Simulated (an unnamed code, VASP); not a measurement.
# CdTe: VASP beside the unnamed code

```
CELL_PARAMETERS angstrom
0.00000 3.36000 3.36000
3.36000 0.00000 3.36000
3.36000 3.36000 0.00000
ATOMIC_POSITIONS crystal
Cd 0.00000 0.00000 0.00000
Te 0.75000 0.75000 0.75000
```

Alike in both runs: task relaxation of cell and atoms; functional RPBE; k mesh 10 × 10 × 10; occupations gaussian, width 0.02 eV; no spin polarisation.

|  | VASP | unnamed code |
| --- | --- | --- |
| version | VASP 6.6.1 | unnamed code |
| potentials or method | VASP PAW PBE potentials, release 64 (Cd, Te) | scalar-relativistic, plane waves, PAW |
| plane-wave cutoff (eV) | 500 | 420 |
| valence electrons in the cell | 18 | 36 |

The unnamed code gave:

| Item | Value |
| --- | --- |
| gap on the k mesh at the Fermi level, each at its own relaxed structure (eV) | 0.60 |
| relaxed volume (Å³/atom) | 37.93 |
| relaxed length of the cell vector where the two differ most in proportion (Å) | 4.752 |

Which values does VASP return?

gap on the k mesh at the Fermi level, each at its own relaxed structure (eV): 0.59; relaxed volume (Å³/atom): 38.01; relaxed length of the cell vector where the two differ most in proportion (Å): 4.755.

VASP's potentials were made for PBE, not for RPBE. VASP's potentials hold 18 valence electrons a cell and the unnamed code's 36, so a difference there can come from the potentials and not from the codes.

Neither program's run includes spin-orbit coupling.

How long it took:

- unnamed code: 4.6 s of wall time on 2 threads of an Intel Xeon 6975P-C (Granite Rapids), started by `dft run input.yaml --threads 2 --pin off --max-ram 6144MiB --backend cpu --events-out ev --progress --plain --runs-dir out`.

Each run was timed once on a shared host, so it is rough. The unnamed code's time covers its whole relaxation, of 2 steps. The unnamed code was a development build.
